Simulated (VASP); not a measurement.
HgTe: single point with LDA

The system is HgTe.

```
Hg Te
1.0
    -3.04560    3.04560    1.55941
     3.04560   -3.04560    1.55941
     3.04560    3.04560   -1.55941
Hg Te
1 1
Cartesian
  3.0456 0.0000 0.7797
  0.0000 0.0000 0.0000
```

```json
{"Program": "VASP 6.6.1", "Task": "single point", "Functional": "LDA", "Potentials or basis": "VASP PAW LDA potentials, release 64 (Hg, Te)", "Cutoff": "500 eV", "k mesh": "4 × 4 × 4", "Occupations": "fermi-dirac, width 0.1 eV", "Spin": "no spin polarisation"}
```

| Property | Result |
| --- | --- |
| Pressure | -4.9 GPa |
| Band gap on the k mesh | zero (bands 9 and 10 overlap by 2.32 eV) |

Stress tensor (GPa, compression positive):
```
-8.74  0.00  0.00
 0.00 -8.74  0.00
 0.00  0.00  2.86
```

Levels at points of the mesh, in eV from the Fermi level:
| k point | band 6 | band 7 | band 8 | band 9 | band 10 | band 11 | band 12 | band 13 |
| --- | --- | --- | --- | --- | --- | --- | --- | --- |
| (0.00, 0.00, 0.00) | -5.87 | -3.10 | -1.91 | -1.91 | 4.09 | 5.06 | 7.24 | 7.24 |
| (0.50, 0.00, 0.00) | -5.82 | -3.93 | -1.47 | -0.60 | 0.23 | 3.58 | 4.28 | 6.28 |
| (0.50, 0.50, 0.00) | -5.81 | -5.71 | -0.36 | 1.92 | 2.36 | 3.33 | 3.96 | 9.40 |
| (0.50, 0.50, 0.50) | -5.79 | -4.06 | -3.82 | -3.82 | 3.75 | 7.85 | 8.41 | 8.41 |

Wall time 23 s on 1 thread of Intel Xeon 8481C, on a shared host, peak memory 0.17 GiB.

Caveat: the k points lie up to 0.57 Å⁻¹ apart, too coarse for converged energies and pressures of a metal; spin-orbit coupling is left out, which moves the levels of the heavy elements.
